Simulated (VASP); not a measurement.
# MnH4 (P4/mbm) in VASP: single point with PBE

Aim: the single point of MnH4 with PBE.

Everything below comes from runs of VASP 6.6.1. Logs are shortened: lines on timing, memory, paths and dates and some standing lists are left out, and cuts for length are marked.

## 1. The cell of the first run

It takes space group P4/mbm (No. 127, tetragonal). The conventional cell has a = 3.945 Å, b = 3.945 Å, c = 4.917 Å, α = 90.00°, β = 90.00°, γ = 90.00°. Mn (site symmetry mmm) has 2 H at 1.67 Å within 2.2 Å. Within 1.6 Å of H (site symmetry m2m) lie 2 H at 1.17 Å. Within 1.6 Å of H (site symmetry 2mm) lie 3 H at 1.17 to 1.58 Å.

The cell was generated, and may not be a known phase.

## 2. Single point, PBE, collinear spin, ferromagnetic start

INCAR reads:

```
SYSTEM = MnH4
PREC = Accurate ; ENCUT = 500
EDIFF = 1E-6 ; ISMEAR = 0
SIGMA = 0.15 ; LREAL = .False.
LASPH = .True. ; NELM = 200
ALGO = Normal ; ISIF = 2
LWAVE = .False. ; LCHARG = .False.
ISPIN = 2 ; MAGMOM = 4 4 0 0 0 0 0 0 0 0
LORBIT = 11 ; LMAXMIX = 4
GGA = PE ; NBANDS = 32
GGA_COMPAT = .False.
```

KPOINTS reads:

```
regular mesh
0
Gamma
  3 3 3
  0 0 0
```

POSCAR reads:

```
MnH4
1.0
    3.9445501915      0.0000000000      0.0000000000
    0.0000000000      3.9445501915      0.0000000000
    0.0000000000      0.0000000000      4.9171267488
Mn H
2 8
Direct
    0.0000000000      0.5000000000      0.5000000000
    0.5000000000      0.0000000000      0.5000000000
    0.8444107414      0.3444107414      0.0000000000
    0.1555892586      0.6555892586      0.0000000000
    0.6555892586      0.8444107414      0.0000000000
    0.3444107414      0.1555892586      0.0000000000
    0.0000000000      0.5000000000      0.1607739554
    0.5000000000      0.0000000000      0.1607739554
    0.5000000000      0.0000000000      0.8392260446
    0.0000000000      0.5000000000      0.8392260446
```

Potentials or basis: VASP PAW PBE potentials, release 64 (Mn_pv, H).

Launch:

```
cat potpaw_PBE.64/Mn_pv/POTCAR potpaw_PBE.64/H/POTCAR > POTCAR
mpirun -np 1 vasp_std > vasp.out
```

OUTCAR:

```text
SYSTEM = MnH4
   PREC = Accurate
   ENCUT = 500
   EDIFF = 1E-6
   ISMEAR = 0
   LREAL = .False.
   LASPH = .True.
   NELM = 200
   ISIF = 2
   ISPIN = 2
   LORBIT = 11
   GGA = PE

 ion  position               nearest neighbor table
   1  0.000  0.500  0.500-   7 1.67  10 1.67   2 2.79   2 2.79   2 2.79   2 2.79
   2  0.500  0.000  0.500-   8 1.67   9 1.67   1 2.79   1 2.79   1 2.79   1 2.79
   3  0.844  0.344  0.000-
   4  0.156  0.656  0.000-
   5  0.656  0.844  0.000-
   6  0.344  0.156  0.000-
   7  0.000  0.500  0.161-   1 1.67
   8  0.500  0.000  0.161-   2 1.67
   9  0.500  0.000  0.839-   2 1.67
  10  0.000  0.500  0.839-   1 1.67

  LATTYP: Found a simple tetragonal cell.
 ALAT       =     3.9445501915
 C/A-ratio  =     1.2465620946

  Lattice vectors:

 A1 = (   3.9445501915,   0.0000000000,   0.0000000000)
 A2 = (   0.0000000000,   3.9445501915,   0.0000000000)
 A3 = (   0.0000000000,   0.0000000000,   4.9171267488)

Analysis of symmetry for initial positions (statically):
=====================================================================
 Subroutine PRICEL returns:
 Original cell was already a primitive cell.

 Routine SETGRP: Setting up the symmetry group for a
 simple tetragonal supercell.

 Subroutine GETGRP returns: Found 16 space group operations
 (whereof  8 operations were pure point group operations)
 out of a pool of 16 trial point group operations.

The static configuration has the point symmetry C_4h.
 The point group associated with its full space group is D_4h.

Analysis of symmetry for dynamics (positions and initial velocities):
=====================================================================
 Subroutine PRICEL returns:
 Original cell was already a primitive cell.

 Routine SETGRP: Setting up the symmetry group for a
 simple tetragonal supercell.

 Subroutine GETGRP returns: Found 16 space group operations
 (whereof  8 operations were pure point group operations)
 out of a pool of 16 trial point group operations.

The dynamic configuration has the point symmetry C_4h.
 The point group associated with its full space group is D_4h.

Analysis of structural, dynamic, and magnetic symmetry:
=====================================================================
 Subroutine PRICEL returns:
 Original cell was already a primitive cell.

 Routine SETGRP: Setting up the symmetry group for a
 simple tetragonal supercell.

 Subroutine GETGRP returns: Found 16 space group operations
 (whereof  8 operations were pure point group operations)
 out of a pool of 16 trial point group operations.

The overall configuration has the point symmetry C_4h.
 The point group associated with its full space group is D_4h.

 Subroutine INISYM returns: Found 16 space group operations
 (whereof  8 operations are pure point group operations),
 and found     1 'primitive' translations

----------------------------------------------------------------------------------------

                                     Primitive cell

  volume of cell :      76.5079

  direct lattice vectors                    reciprocal lattice vectors
     3.944550191  0.000000000  0.000000000     0.253514330  0.000000000  0.000000000
     0.000000000  3.944550191  0.000000000     0.000000000  0.253514330  0.000000000
     0.000000000  0.000000000  4.917126749     0.000000000  0.000000000  0.203370800

  length of vectors
     3.944550191  3.944550191  4.917126749     0.253514330  0.253514330  0.203370800

  position of ions in fractional coordinates (direct lattice)
     0.000000000  0.500000000  0.500000000
     0.500000000  0.000000000  0.500000000
     0.844410741  0.344410741  0.000000000
     0.155589259  0.655589259  0.000000000
     0.655589259  0.844410741  0.000000000
     0.344410741  0.155589259  0.000000000
     0.000000000  0.500000000  0.160773955
     0.500000000  0.000000000  0.160773955
     0.500000000  0.000000000  0.839226045
     0.000000000  0.500000000  0.839226045

  ion indices of the primitive-cell ions
[... 52 lines left out ...]
   NGX,Y,Z   is equivalent  to a cutoff of  12.64, 12.64, 12.17 a.u.
   NGXF,Y,Z  is equivalent  to a cutoff of  25.29, 25.29, 24.34 a.u.
 SYSTEM =  MnH4
   PREC   = accura    normal or accurate (medium, high low for compatibility)
   ISTART =      0    job   : 0-new  1-cont  2-samecut
   ICHARG =      2    charge: 1-file 2-atom 10-const
   ISPIN  =      2    spin polarized calculation?
   LNONCOLLINEAR =      F non collinear calculations
   LSORBIT =      F    spin-orbit coupling
   LASPH  =      T    aspherical Exc in radial PAW
   ENCUT  =  500.0 eV  36.75 Ry    6.06 a.u.   7.19  7.19  8.97*2*pi/ulx,y,z
   NELM   =    200;   NELMIN=  2; NELMDL= -5     # of ELM steps
   EDIFF  = 0.1E-05   stopping-criterion for ELM
   LREAL  =      F    real-space projection
   EDIFFG = 0.1E-04   stopping-criterion for IOM
   NSW    =      0    number of steps for IOM
   IBRION =     -1    ionic relax: 0-MD 1-quasi-New 2-CG
   NFREE  =      0    steps in history (QN), initial steepest desc. (CG)
   ISIF   =      2    stress and relaxation
   ISYM   =      2    0-nonsym 1-usesym 2-fastsym
   POTIM  = 0.5000    time-step for ionic-motion
   TEBEG  =    0.0;   TEEND  =   0.0 temperature during run
   PSTRESS=    0.0 pullay stress
   NELECT =      34.0000    total number of electrons
   NUPDOWN=      -1.0000    fix difference up-down
   EMIN   =  10.00;   EMAX   =-10.00  energy-range for DOS
   EFERMI =   0.00;   METHOD = LEGACY
   ISMEAR =     0;   SIGMA  =   0.15  broadening in eV -4-tet -1-fermi 0-gaus
   EFERMI_NEDOS =   21; number of points for ismear=-14 and -15
   IALGO  =     38    algorithm
   IMIX   =      4    mixing-type and parameters
     AMIX     =   0.40;   BMIX     =  1.00
     AMIX_MAG =   1.60;   BMIX_MAG =  1.00
  volume/ion in A,a.u.               =       7.65        51.63
  Fermi-wavevector in a.u.,A,eV,Ry     =   1.249297  2.360829 21.235196  1.560743
  Thomas-Fermi vector in A             =   2.383344
   LORBIT       =     11    0 simple, 1 ext, 2 COOP (PROOUT), +10 PAW based schemes
   GGA     = PE    functional components
   LHFCALC =     F    Hartree Fock is set to
   AEXX    =    0.0000 exact exchange contribution
   IVDW    =     0    specifies the selected vdW correction
   LEPSILON=     F    determine dielectric tensor
   LRPA    =     F    only Hartree local field effects (RPA)
 spin polarized calculation
 Gauss-broadening in eV      SIGMA  =   0.15
  energy-cutoff  :      500.00
  volume of cell :       76.51
 maximum number of plane-waves:      1953
 NGX is ok and might be reduce to    30
   NGX = 15   NGY = 15   NGZ = 17

 number of electron      33.9999996 magnetization       6.8801102

 Free energy of the ion-electron system (eV)
  ---------------------------------------------------
  ext. energy  EPLUGINS =         0.00000000
  ---------------------------------------------------
  free energy    TOTEN  =       -34.58082433 eV

  energy without entropy =      -34.56208835  energy(sigma->0) =      -34.57145634

 E-fermi :   2.1007     XC(G=0):  -9.6704

 val. band max:        1.9334510788   @ k =   0.0000   0.0000   0.0000
 cond. band min:       2.1602445715   @ k =   0.3333   0.0000   0.0000
 fundamental gap:      0.2267934927
 Fermi energy:         2.1007020260

 spin component 1

 k-point     1 :       0.0000    0.0000    0.0000
  band No.  band energies     occupation
      1     -47.7632      1.00000
      2     -47.7632      1.00000
      3     -47.6460      1.00000
      4     -47.6460      1.00000
      5     -47.5928      1.00000
      6     -47.5715      1.00000
[... 181 lines left out ...]
     28      12.0524      0.00000
     29      12.2851      0.00000
 Fermi energy:         2.1007020260

 spin component 2

 k-point     1 :       0.0000    0.0000    0.0000
  band No.  band energies     occupation
      1     -43.9866      1.00000
      2     -43.9623      1.00000
      3     -43.8699      1.00000
      4     -43.8699      1.00000
      5     -43.7510      1.00000
      6     -43.7510      1.00000
[... 181 lines left out ...]
     28      12.1040      0.00000
     29      12.4940      0.00000
 [bands above 29 left out]

------------------------ aborting loop because EDIFF is reached ----------------------------------------

  FORCE on cell =-STRESS in cart. coord.  units (eV):
  Direction    XX          YY          ZZ          XY          YZ          ZX
  --------------------------------------------------------------------------------------
  -------------------------------------------------------------------------------------
  Total       -0.3806641     -0.3806641     -0.2938921      0.0000000     -0.0000000      0.0000000
  in kB       -7.9716112     -7.9716112     -6.1544900      0.0000000     -0.0000000      0.0000000
  external PRESSURE =      -7.3659042 kB  Pullay stress =       0.0000000 kB

 VOLUME and BASIS-vectors are now :
 -----------------------------------------------------------------------------
  energy-cutoff  :      500.00
  volume of cell :       76.51
      direct lattice vectors                 reciprocal lattice vectors
     3.944550191  0.000000000  0.000000000     0.253514330  0.000000000  0.000000000
     0.000000000  3.944550191  0.000000000     0.000000000  0.253514330  0.000000000
     0.000000000  0.000000000  4.917126749     0.000000000  0.000000000  0.203370800

 POSITION                                       TOTAL-FORCE (eV/Angst)
 -----------------------------------------------------------------------------------
      0.00000      1.97228      2.45856        -0.000000     -0.000000     -0.000000
      1.97228      0.00000      2.45856        -0.000000     -0.000000     -0.000000
      3.33082      1.35855      0.00000         0.020954      0.020954     -0.000000
      0.61373      2.58600      0.00000        -0.020954     -0.020954     -0.000000
      2.58600      3.33082      0.00000        -0.020954      0.020954     -0.000000
      1.35855      0.61373      0.00000         0.020954     -0.020954     -0.000000
      0.00000      1.97228      0.79055         0.000000     -0.000000     -0.039224
      1.97228      0.00000      0.79055         0.000000      0.000000     -0.039224
      1.97228      0.00000      4.12658         0.000000     -0.000000      0.039224
      0.00000      1.97228      4.12658        -0.000000      0.000000      0.039224
 -----------------------------------------------------------------------------------
    total drift:                                0.000000      0.000000      0.000000

  FREE ENERGIE OF THE ION-ELECTRON SYSTEM (eV)
  ---------------------------------------------------
  free  energy   TOTEN  =       -34.5808243346 eV

  energy  without entropy=      -34.5620883540  energy(sigma->0) =      -34.57145634

 total charge

# of ion       s       p       d       tot
------------------------------------------
    1        0.328   6.196   4.977  11.501
    2        0.328   6.196   4.977  11.501
    3        0.420   0.021   0.000   0.441
    4        0.420   0.021   0.000   0.441
    5        0.420   0.021   0.000   0.441
    6        0.420   0.021   0.000   0.441
    7        0.534   0.029   0.000   0.563
    8        0.534   0.029   0.000   0.563
    9        0.534   0.029   0.000   0.563
   10        0.534   0.029   0.000   0.563
--------------------------------------------------
tot          4.473  12.592   9.953  27.018

 magnetization (x)

# of ion       s       p       d       tot
------------------------------------------
    1        0.035   0.047   3.539   3.621
    2        0.035   0.047   3.539   3.621
    3       -0.097  -0.001   0.000  -0.098
    4       -0.097  -0.001   0.000  -0.098
    5       -0.097  -0.001   0.000  -0.098
    6       -0.097  -0.001   0.000  -0.098
    7       -0.013  -0.001   0.000  -0.014
    8       -0.013  -0.001   0.000  -0.014
    9       -0.013  -0.001   0.000  -0.014
   10       -0.013  -0.001   0.000  -0.014
--------------------------------------------------
tot         -0.371   0.085   7.077   6.791
```

It took 33 s on 1 thread of Intel Xeon 8481C, shared host; peak memory 0.2 GiB.

Results:

```yaml
Free_energy: -34.5808 eV
Pressure: -0.7 GPa
Largest_force: 0.039 eV/Å
Net_moment: 6.88 μB per cell
Site_moments: Mn +3.62; H -0.10, -0.01 (each value once) μB
Valence_electrons_inside_the_program's_atomic_spheres: Mn 11.50; H 0.44, 0.56 (each value once)
```

Forces on the atoms (eV/Å):
```
Mn   0.000  0.000  0.000
Mn   0.000  0.000  0.000
H    0.021  0.021  0.000
H   -0.021 -0.021  0.000
H   -0.021  0.021  0.000
H    0.021 -0.021  0.000
H    0.000  0.000 -0.039
H    0.000  0.000 -0.039
H    0.000  0.000  0.039
H    0.000  0.000  0.039
```

Caveat: the k points lie up to 0.53 Å⁻¹ apart.
